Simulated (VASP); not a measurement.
# AlAs (F-43m) in VASP: a series of runs

AlAs is run at these levels: PBE, BLYP, RPBE+D3(BJ); tasks: single point, relaxation of cell and atoms.

All numbers are computed with VASP 6.6.1; they aren't measurements. Logs are shortened: lines on timing, memory, paths and dates and some standing lists are left out, and cuts for length are marked.

**1. The cell of the first run**

Symmetry: F-43m, No. 216, cubic system. Conventional cell: a = 5.661 Å, b = 5.661 Å, c = 5.661 Å, α = 90.00°, β = 90.00°, γ = 90.00°. Within 3.2 Å of As (site symmetry -43m) lie 4 Al at 2.45 Å. Within 3.2 Å of Al (site symmetry -43m) lie 4 As at 2.45 Å.

**2. Single point, PBE**

INCAR reads:

```
SYSTEM = AlAs
  PREC = Accurate
  ENCUT = 500
  EDIFF = 1E-6
  ISMEAR = 0
  SIGMA = 0.026000000000000002
  LREAL = .FALSE.
  LASPH = .TRUE.
  NELM = 120
  ALGO = Normal
  ISIF = 2
  LWAVE = .FALSE.
  LCHARG = .FALSE.
  GGA = PE
  NBANDS = 11
  GGA_COMPAT = .FALSE.
```

KPOINTS reads:

```
Automatic mesh
0
G
  8 8 8
  0 0 0
```

POSCAR reads:

```
AlAs
1.0
    0.0000000000      2.8304000000      2.8304000000
    2.8304000000      0.0000000000      2.8304000000
    2.8304000000      2.8304000000      0.0000000000
As Al
1 1
Direct
    0.7500000000      0.7500000000      0.7500000000
    0.0000000000      0.0000000000      0.0000000000
```

Potentials or basis: VASP PAW PBE potentials, release 64 (As, Al).

The run is started by

```bash
> cat potpaw_PBE.64/As/POTCAR potpaw_PBE.64/Al/POTCAR > POTCAR
> mpirun -np 1 vasp_std > vasp.out
```

OUTCAR:

```text
SYSTEM = AlAs
   PREC = Accurate
   ENCUT = 500
   EDIFF = 1E-6
   ISMEAR = 0
   LREAL = .FALSE.
   LASPH = .TRUE.
   NELM = 120
   ISIF = 2
   GGA = PE

 ion  position               nearest neighbor table
   1  0.750  0.750  0.750-   2 2.45   2 2.45   2 2.45   2 2.45
   2  0.000  0.000  0.000-   1 2.45   1 2.45   1 2.45   1 2.45

  LATTYP: Found a face centered cubic cell.
 ALAT       =     5.6608000000

  Lattice vectors:

 A1 = (   0.0000000000,   2.8304000000,   2.8304000000)
 A2 = (   2.8304000000,   0.0000000000,   2.8304000000)
 A3 = (   2.8304000000,   2.8304000000,   0.0000000000)

Analysis of symmetry for initial positions (statically):
=====================================================================
 Subroutine PRICEL returns:
 Original cell was already a primitive cell.

 Routine SETGRP: Setting up the symmetry group for a
 face centered cubic supercell.

 Subroutine GETGRP returns: Found 24 space group operations
 (whereof 24 operations were pure point group operations)
 out of a pool of 48 trial point group operations.

The static configuration has the point symmetry T_d .

Analysis of symmetry for dynamics (positions and initial velocities):
=====================================================================
 Subroutine PRICEL returns:
 Original cell was already a primitive cell.

 Routine SETGRP: Setting up the symmetry group for a
 face centered cubic supercell.

 Subroutine GETGRP returns: Found 24 space group operations
 (whereof 24 operations were pure point group operations)
 out of a pool of 48 trial point group operations.

The dynamic configuration has the point symmetry T_d .

 Subroutine INISYM returns: Found 24 space group operations
 (whereof 24 operations are pure point group operations),
 and found     1 'primitive' translations

----------------------------------------------------------------------------------------

                                     Primitive cell

  volume of cell :      45.3496

  direct lattice vectors                    reciprocal lattice vectors
     0.000000000  2.830400000  2.830400000    -0.176653477  0.176653477  0.176653477
     2.830400000  0.000000000  2.830400000     0.176653477 -0.176653477  0.176653477
     2.830400000  2.830400000  0.000000000     0.176653477  0.176653477 -0.176653477

  length of vectors
     4.002790067  4.002790067  4.002790067     0.305972797  0.305972797  0.305972797

  position of ions in fractional coordinates (direct lattice)
     0.750000000  0.750000000  0.750000000
     0.000000000  0.000000000  0.000000000

  ion indices of the primitive-cell ions
   primitive index   ion index
                 1           1
                 2           2

----------------------------------------------------------------------------------------

 KPOINTS: Automatic mesh

Automatic generation of k-mesh.
 Grid dimensions read from file:
 generate k-points for:    8    8    8

 Generating k-lattice:

  Cartesian coordinates                     Fractional coordinates (reciprocal lattice)
    -0.022081685  0.022081685  0.022081685     0.125000000  0.000000000  0.000000000
     0.022081685 -0.022081685  0.022081685     0.000000000  0.125000000  0.000000000
     0.022081685  0.022081685 -0.022081685     0.000000000  0.000000000  0.125000000

  Length of vectors
     0.038246600  0.038246600  0.038246600

  Shift w.r.t. Gamma in fractional coordinates (k-lattice)
     0.000000000  0.000000000  0.000000000

 Subroutine IBZKPT returns following result:
 ===========================================

 Found     29 irreducible k-points:

 Following reciprocal coordinates:
            Coordinates               Weight
  0.000000  0.000000  0.000000      1.000000
  0.125000  0.000000  0.000000      8.000000
  0.250000  0.000000  0.000000      8.000000
  0.375000  0.000000  0.000000      8.000000
  0.500000  0.000000  0.000000      4.000000
  0.125000  0.125000  0.000000      6.000000
[... 16 lines left out ...]
  0.500000  0.250000  0.125000     48.000000
 -0.375000  0.250000  0.125000     24.000000
 [... further k-points ...]
   k-points           NKPTS =     29   k-points in BZ     NKDIM =     29   number of bands    NBANDS=     11
   number of dos      NEDOS =    301   number of ions     NIONS =      2
   total plane-waves  NPLWV =  27000
   dimension x,y,z NGX =    30 NGY =   30 NGZ =   30
   dimension x,y,z NGXF=    60 NGYF=   60 NGZF=   60
   ions per type =               1   1
   NGX,Y,Z   is equivalent  to a cutoff of  12.46, 12.46, 12.46 a.u.
   NGXF,Y,Z  is equivalent  to a cutoff of  24.92, 24.92, 24.92 a.u.
 SYSTEM =  AlAs
   PREC   = accura    normal or accurate (medium, high low for compatibility)
   ISTART =      0    job   : 0-new  1-cont  2-samecut
   ICHARG =      2    charge: 1-file 2-atom 10-const
   ISPIN  =      1    spin polarized calculation?
   LNONCOLLINEAR =      F non collinear calculations
   LSORBIT =      F    spin-orbit coupling
[... 56 lines left out ...]
 fundamental gap:      1.4346599973
 Fermi energy:         4.0306030621

 k-point     1 :       0.0000    0.0000    0.0000
  band No.  band energies     occupation
      1      -7.9754      2.00000
      2       3.8894      2.00000
      3       3.8894      2.00000
      4       3.8894      2.00000
      5       5.9506      0.00000
      6       8.1766      0.00000
      7       8.1766      0.00000
      8       8.1766      0.00000
      9      12.7603      0.00000
     10      12.9008      0.00000
     11      12.9008      0.00000

 k-point     2 :       0.1250    0.0000    0.0000
  band No.  band energies     occupation
      1      -7.8224      2.00000
      2       2.4637      2.00000
      3       3.7282      2.00000
      4       3.7282      2.00000
      5       6.6911      0.00000
      6       8.4589      0.00000
      7       8.4589      0.00000
      8       8.5867      0.00000
      9      12.2983      0.00000
     10      12.2983      0.00000
     11      13.4803      0.00000

 k-point     3 :       0.2500    0.0000    0.0000
  band No.  band energies     occupation
      1      -7.3978      2.00000
      2       0.5041      2.00000
      3       3.4102      2.00000
      4       3.4102      2.00000
      5       6.5078      0.00000
      6       8.8006      0.00000
      7       8.8006      0.00000
      8      10.3450      0.00000
      9      12.1956      0.00000
     10      12.1956      0.00000
     11      13.2879      0.00000

 k-point     4 :       0.3750    0.0000    0.0000
  band No.  band energies     occupation
      1      -6.8482      2.00000
      2      -1.0460      2.00000
      3       3.1563      2.00000
      4       3.1563      2.00000
      5       6.1627      0.00000
      6       8.6860      0.00000
      7       8.6860      0.00000
      8      11.6050      0.00000
      9      13.4948      0.00000
     10      13.4948      0.00000
     11      13.6326      0.00000

 k-point     5 :       0.5000    0.0000    0.0000
  band No.  band energies     occupation
      1      -6.5543      2.00000
      2      -1.6826      2.00000
      3       3.0640      2.00000
      4       3.0640      2.00000
      5       6.0329      0.00000
      6       8.5694      0.00000
      7       8.5694      0.00000
      8      11.6399      0.00000
      9      15.0847      0.00000
     10      15.4503      0.00000
     11      15.4503      0.00000
[... 211 lines left out ...]
 k-point    21 :       0.5000    0.5000    0.0000
  band No.  band energies     occupation
      1      -6.0033      2.00000
      2      -1.5428      2.00000
      3       1.7153      2.00000
      4       1.7153      2.00000
      5       5.3241      0.00000
      6       6.1819      0.00000
      7      14.2251      0.00000
      8      14.2251      0.00000
      9      15.6644      0.00000
     10      16.4475      0.00000
     11      16.4475      0.00000

 k-point    22 :       0.3750    0.2500    0.1250
  band No.  band energies     occupation
      1      -7.0424      2.00000
      2       0.1261      2.00000
      3       1.9348      2.00000
      4       2.9129      2.00000
      5       7.4838      0.00000
      6       8.1694      0.00000
      7       9.1910      0.00000
      8      10.4191      0.00000
      9      12.0691      0.00000
     10      14.3330      0.00000
     11      15.9287      0.00000

 k-point    23 :       0.5000    0.2500    0.1250
  band No.  band energies     occupation
      1      -6.5475      2.00000
      2      -0.8906      2.00000
      3       1.3496      2.00000
      4       2.5306      2.00000
      5       7.5704      0.00000
      6       8.3514      0.00000
      7       9.6782      0.00000
      8      10.7572      0.00000
      9      13.2371      0.00000
     10      14.4454      0.00000
     11      16.0694      0.00000

 k-point    24 :      -0.3750    0.2500    0.1250
  band No.  band energies     occupation
      1      -6.2915      2.00000
      2      -1.3725      2.00000
      3       1.1989      2.00000
      4       2.3470      2.00000
      5       7.5594      0.00000
      6       8.1347      0.00000
      7      10.5704      0.00000
      8      11.5338      0.00000
      9      12.2501      0.00000
     10      14.9028      0.00000
     11      16.1901      0.00000

 [... further k-points ...]
[... 5 lines left out ...]
  --------------------------------------------------------------------------------------
  -------------------------------------------------------------------------------------
  Total        0.7846644      0.7846644      0.7846644      0.0000000      0.0000000     -0.0000000
  in kB       27.7217780     27.7217780     27.7217780      0.0000000      0.0000000     -0.0000000
  external PRESSURE =      27.7217780 kB  Pullay stress =       0.0000000 kB

 VOLUME and BASIS-vectors are now :
 -----------------------------------------------------------------------------
  energy-cutoff  :      500.00
  volume of cell :       45.35
      direct lattice vectors                 reciprocal lattice vectors
     0.000000000  2.830400000  2.830400000    -0.176653477  0.176653477  0.176653477
     2.830400000  0.000000000  2.830400000     0.176653477 -0.176653477  0.176653477
     2.830400000  2.830400000  0.000000000     0.176653477  0.176653477 -0.176653477

 POSITION                                       TOTAL-FORCE (eV/Angst)
 -----------------------------------------------------------------------------------
      4.24560      4.24560      4.24560         0.000000      0.000000      0.000000
      0.00000      0.00000      0.00000        -0.000000     -0.000000     -0.000000
 -----------------------------------------------------------------------------------
    total drift:                                0.000000      0.000000      0.000000

  FREE ENERGIE OF THE ION-ELECTRON SYSTEM (eV)
  ---------------------------------------------------
  free  energy   TOTEN  =        -9.3733749064 eV

  energy  without entropy=       -9.3733749064  energy(sigma->0) =       -9.37337491
```

Wall time 20 s (1 thread of AMD EPYC 7R43 (Zen 3), shared host); peak memory 0.13 GiB.

Results:

```
Free energy            : -9.3734 eV
Pressure               : 2.8 GPa
Band gap on the k mesh : 1.43 eV, indirect (least direct gap 2.06 eV)
```

Levels at points of the mesh, in eV from the valence-band top:
| k point | band 1 | band 2 | band 3 | band 4 | band 5 | band 6 | band 7 | band 8 |
| --- | --- | --- | --- | --- | --- | --- | --- | --- |
| (0.00, 0.00, 0.00) | -11.86 | 0.00 | 0.00 | 0.00 | 2.06 | 4.29 | 4.29 | 4.29 |
| (0.50, 0.00, 0.00) | -10.44 | -5.57 | -0.83 | -0.83 | 2.14 | 4.68 | 4.68 | 7.75 |
| (0.50, 0.50, 0.00) | -9.89 | -5.43 | -2.17 | -2.17 | 1.43 | 2.29 | 10.34 | 10.34 |

A k mesh can miss the band edges. Expect the measured gap to be larger: semilocal functionals such as PBE lack the derivative discontinuity.

**3. Single point, BLYP**

INCAR reads:

```
PREC = Accurate
ENCUT = 500
EDIFF = 1E-6
ISMEAR = -1
SIGMA = 0.05
LREAL = False
LASPH = True
NELM = 120
ALGO = Normal
ISIF = 2
LWAVE = False
LCHARG = False
GGA = B5
ALDAX = 1.0
AGGAX = 1.0
AGGAC = 1.0
ALDAC = 0.0
NBANDS = 11
GGA_COMPAT = False
```

KPOINTS reads:

```
regular mesh
0
Gamma
  8 8 8
```

POSCAR is that of step 2.

Potentials or basis: VASP PAW PBE potentials, release 64 (As, Al).

The run is started by

```bash
> cat potpaw_PBE.64/As/POTCAR potpaw_PBE.64/Al/POTCAR > POTCAR
> mpirun -np 1 vasp_std > vasp.out
```

Wall time 52 s (1 thread of AMD EPYC 7R43 (Zen 3), shared host); peak memory 0.13 GiB.

The run converged. Its results:

```yaml
Free_energy: -8.1024 eV
Pressure: 5.4 GPa
Band_gap_on_the_k_mesh: 1.69 eV, indirect (least direct gap 2.11 eV)
```

Levels at points of the mesh, in eV from the valence-band top:
| k point | band 2 | band 3 | band 4 | band 5 | band 6 | band 7 |
| --- | --- | --- | --- | --- | --- | --- |
| (0.00, 0.00, 0.00) | 0.00 | 0.00 | 0.00 | 2.11 | 4.38 | 4.38 |
| (0.50, 0.00, 0.00) | -5.49 | -0.81 | -0.81 | 2.22 | 4.82 | 4.82 |
| (0.50, 0.50, 0.00) | -5.39 | -2.13 | -2.13 | 1.69 | 2.43 | 10.39 |

Caveat: the PAW data sets were made with another functional, which shifts forces and pressure a little. A k mesh can miss the band edges.

**4. Single point, PBE**

INCAR reads:

```
PREC     = Accurate       # precision mode
ENCUT    = 500            # plane-wave cutoff, eV
EDIFF    = 1E-6           # SCF threshold, eV
ISMEAR   = 0              # smearing method
SIGMA    = 0.012          # smearing width, eV
LREAL    = F              # projectors in reciprocal space
LASPH    = T              # aspherical terms in the spheres
NELM     = 120            # most SCF steps
ALGO     = Normal         # electronic algorithm
ISIF     = 2              # what is computed and relaxed
LWAVE    = F              # write WAVECAR
LCHARG   = T              # write CHGCAR
GGA      = PE             # functional
LELF     = T              # ELF
LVHAR    = T            
NBANDS   = 11             # bands
GGA_COMPAT= F
```

KPOINTS reads:

```
Automatic mesh
0
Gamma
  8 8 8
```

POSCAR is that of step 3.

The run is started by

```bash
> cat potpaw_PBE.64/As/POTCAR potpaw_PBE.64/Al/POTCAR > POTCAR
> mpirun -np 1 vasp_std > vasp.out
```

Run time: 26 s. Hardware: 1 thread of AMD EPYC 7R43 (Zen 3), shared host; peak memory 0.14 GiB.

The run converged. Its results:

| Quantity | Value |
| --- | --- |
| Free energy | -9.3734 eV |
| Pressure | 2.8 GPa |
| Band gap on the k mesh | 1.43 eV, indirect (least direct gap 2.06 eV) |

Levels at points of the mesh, in eV from the valence-band top:
```
           k point  band 1  band 2  band 3  band 4  band 5  band 6  band 7  band 8  band 9
(0.00, 0.00, 0.00)  -11.86    0.00    0.00    0.00    2.06    4.29    4.29    4.29    8.87
(0.50, 0.00, 0.00)  -10.44   -5.57   -0.83   -0.83    2.14    4.68    4.68    7.75   11.20
(0.50, 0.50, 0.00)   -9.89   -5.43   -2.17   -2.17    1.43    2.29   10.34   10.34   11.78
```

A k mesh can miss the band edges. Expect the measured gap to be larger: semilocal functionals such as PBE lack the derivative discontinuity.

**5. Relaxation of cell and atoms, RPBE+D3(BJ)**

INCAR reads:

```
PREC     = Accurate       # precision mode
ENCUT    = 500            # plane-wave cutoff, eV
EDIFF    = 1E-7           # SCF threshold, eV
ISMEAR   = -1             # smearing method
SIGMA    = 0.05           # smearing width, eV
LREAL    = F              # projectors in reciprocal space
LASPH    = T              # aspherical terms in the spheres
NELM     = 120            # most SCF steps
ALGO     = Normal         # electronic algorithm
ISIF     = 3              # what is computed and relaxed
LWAVE    = F              # write WAVECAR
LCHARG   = F              # write CHGCAR
GGA      = RP             # functional
IVDW     = 12             # dispersion correction
IBRION   = 2              # ionic algorithm
NSW      = 80             # ionic steps
EDIFFG   = -0.02          # ionic threshold
GGA_COMPAT= F            
NELMIN   = 4
```

KPOINTS is that of step 4.

POSCAR is that of step 4.

The run is started by

```bash
> cat potpaw_PBE.64/As/POTCAR potpaw_PBE.64/Al/POTCAR > POTCAR
> mpirun -np 1 vasp_std > vasp.out
```

Wall time 53 s (1 thread of AMD EPYC 7R43 (Zen 3), shared host); peak memory 0.14 GiB.

The run converged. Its results:

| Item | Value |
| --- | --- |
| Free energy | -11.4492 eV |
| Relaxed volume | 20.85 Å³/atom |
| Relaxed cell | a = 3.892 Å, b = 3.892 Å, c = 3.892 Å, α = 60.00°, β = 60.00°, γ = 60.00° |
| Space group after relaxing (to 0.05 Å) | F-43m (No. 216) |
| Energy gained by relaxing | 36.6 meV/atom |
| Ionic steps | 3 |
| Pressure after relaxing | 0.0 GPa |
| Band gap on the k mesh | 1.34 eV, indirect (least direct gap 2.88 eV) |
| Dispersion energy per atom | -1.423 eV |

Step by step:
| step | energy change (eV) | largest force (eV/Å) | pressure (GPa) | volume (Å³) |
| --- | --- | --- | --- | --- |
| 1 | 0.0000 | 0.0000 | -5.99 | 45.35 |
| 2 | -0.0541 | 0.0000 | 3.78 | 40.01 |
| 3 | -0.0733 | 0.0000 | 0.00 | 41.70 |

Final structure:
```xyz
2
Lattice="0.0000 2.7523 2.7523 2.7523 0.0000 2.7523 2.7523 2.7523 0.0000" Properties=species:S:1:pos:R:3 pbc="T T T"
As    4.1284    4.1284    4.1284
Al    0.0000    0.0000    0.0000
```

Levels at points of the mesh, in eV from the valence-band top:
| k point | band 1 | band 2 | band 3 | band 4 | band 5 | band 6 | band 7 | band 8 |
| --- | --- | --- | --- | --- | --- | --- | --- | --- |
| (0.00, 0.00, 0.00) | -12.33 | 0.00 | 0.00 | 0.00 | 2.88 | 4.46 | 4.46 | 4.46 |
| (0.50, 0.00, 0.00) | -10.70 | -5.93 | -0.88 | -0.88 | 2.56 | 4.76 | 4.76 | 8.01 |
| (0.50, 0.50, 0.00) | -10.07 | -5.71 | -2.36 | -2.36 | 1.34 | 2.36 | 11.05 | 11.05 |

Caveat: the PAW data sets were made with another functional, which shifts forces and pressure a little.

**6. Summary**

```csv
task,level,cell,smearing,gap on the mesh (eV),pressure (GPa)
single point,PBE,as given,gaussian 0.026 eV,1.43,2.8
single point,BLYP,as given,fermi-dirac 0.05 eV,1.69,5.4
single point,PBE,as given,gaussian 0.012 eV,1.43,2.8
relaxation of cell and atoms,RPBE+D3(BJ),relaxed,fermi-dirac 0.05 eV,1.34,0.0
```

Alike in all rows: potentials or basis VASP PAW PBE potentials, release 64 (As, Al); no spin polarisation; k mesh 8 × 8 × 8; cutoff (eV) 500.

On the cell as given the gap runs from 1.43 eV (PBE) to 1.69 eV (BLYP). The pressure there spans 2.8 GPa (PBE) to 5.4 GPa (BLYP); a positive pressure means that this level wants a larger cell, a negative one a smaller.

Caveats: the PAW data sets were made with another functional, which shifts forces and pressure a little (some runs).

Total energies depend on the potentials used, so only differences within one code and one set of settings carry meaning.
